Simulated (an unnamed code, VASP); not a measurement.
# Two plane-wave programs on Al3B2Sb

File INCAR:

```
SYSTEM = Al3B2Sb
PREC = Accurate ; ENCUT = 600
EDIFF = 1E-7 ; ISMEAR = 0
SIGMA = 0.1 ; LREAL = .False.
LASPH = .True. ; NELM = 100
ALGO = Normal ; ISIF = 3
LWAVE = .False. ; LCHARG = .False.
GGA = PE ; IBRION = 2
NSW = 100 ; EDIFFG = -0.01
```

The input KPOINTS:

```
regular mesh
0
Gamma
  12 12 4
  0 0 0
```

File POSCAR:

```
Al3B2Sb
1.0
    2.6623038341     -1.5401898780      0.0000000000
    2.6623038341      1.5401898780      0.0000000000
   -1.9918430309      0.0000000000     10.8164614192
Al B Sb
3 2 1
Direct
    0.9439243110      0.9439243110      0.8582744230
    0.0591676311      0.0591676311      0.1654290927
    0.4633620547      0.4633620547      0.3697526983
    0.6693077608      0.6693077608      0.0142312274
    0.3312234139      0.3312234139      0.0009501961
    0.5394697736      0.5394697736      0.6413623624
```

Input for the unnamed code:

```yaml
crystal:
  lattice:
    - [2.6623038341, -1.540189878, 0.0]
    - [2.6623038341, 1.540189878, 0.0]
    - [-1.9918430309, 0.0, 10.8164614192]
  atoms:
    - { symbol: Al, position: [0.943924311, 0.943924311, 0.858274423] }
    - { symbol: Al, position: [0.0591676311, 0.0591676311, 0.1654290927] }
    - { symbol: Al, position: [0.4633620547, 0.4633620547, 0.3697526983] }
    - { symbol: B, position: [0.6693077608, 0.6693077608, 0.0142312274] }
    - { symbol: B, position: [0.3312234139, 0.3312234139, 0.0009501961] }
    - { symbol: Sb, position: [0.5394697736, 0.5394697736, 0.6413623624] }
basis:
  ecutwfc: 420
kpoints:
  mp_grid: { grid: [12, 12, 4] }
hamiltonian:
  xc: pbe
scf:
  occupations: { method: gaussian, width: 0.1 }
output:
  forces: true
  stress: true
  eigenvalues: true
relax:
  adjacent_minimum: "off"
  f_tol: 0.01
  max_steps: 80
  cell: { stress_tol: 0.05 }
```

Change from the starting cell: the structure that the rattled cell fell into.

Alike in both runs: task relaxation of cell and atoms; functional PBE; k mesh 12 × 12 × 4; occupations gaussian, width 0.1 eV; no spin polarisation.

```csv
,VASP,unnamed code
version,VASP 6.6.1,unnamed code
potentials or method,"VASP PAW PBE potentials, release 64 (Al, B, Sb)","scalar-relativistic, plane waves, PAW"
plane-wave cutoff (eV),600,420
valence electrons in the cell,20,30
```

VASP gave:

```
gap on the k mesh at the Fermi level, each at its own relaxed structure (eV)  : none
relaxed volume (Å³/atom)                                                      : 14.80
relaxed length of the cell vector where the two differ most in proportion (Å) : 11.059
```

Estimate the unnamed code's values.

gap on the k mesh at the Fermi level, each at its own relaxed structure (eV): none; relaxed volume (Å³/atom): 14.80; relaxed length of the cell vector where the two differ most in proportion (Å): 11.064.

A gap of «none» marks a metal or a gap that the smearing closes. VASP's potentials hold 20 valence electrons a cell and the unnamed code's 30, so a difference there can come from the potentials and not from the codes.

Neither program's run includes spin-orbit coupling.

How long it took:

|  | unnamed code | VASP |
| --- | --- | --- |
| wall time | 236 s | not given |
| run on | 1 thread | 1 core |
| processor | Arm Neoverse V2 | Intel Xeon Platinum 8488C (Sapphire Rapids) |
| launch command | `dft run input.yaml --threads 1 --pin off --max-ram 2560MiB --backend cpu --events-out ev --progress --plain --runs-dir out` | `mpirun -np 1 vasp_std > vasp.out` |

Each time is that of a single run on a host shared with other jobs, which can slow it. The unnamed code's time covers its whole relaxation, of 8 steps. The unnamed code was a development build. These times show the scale of the cost.
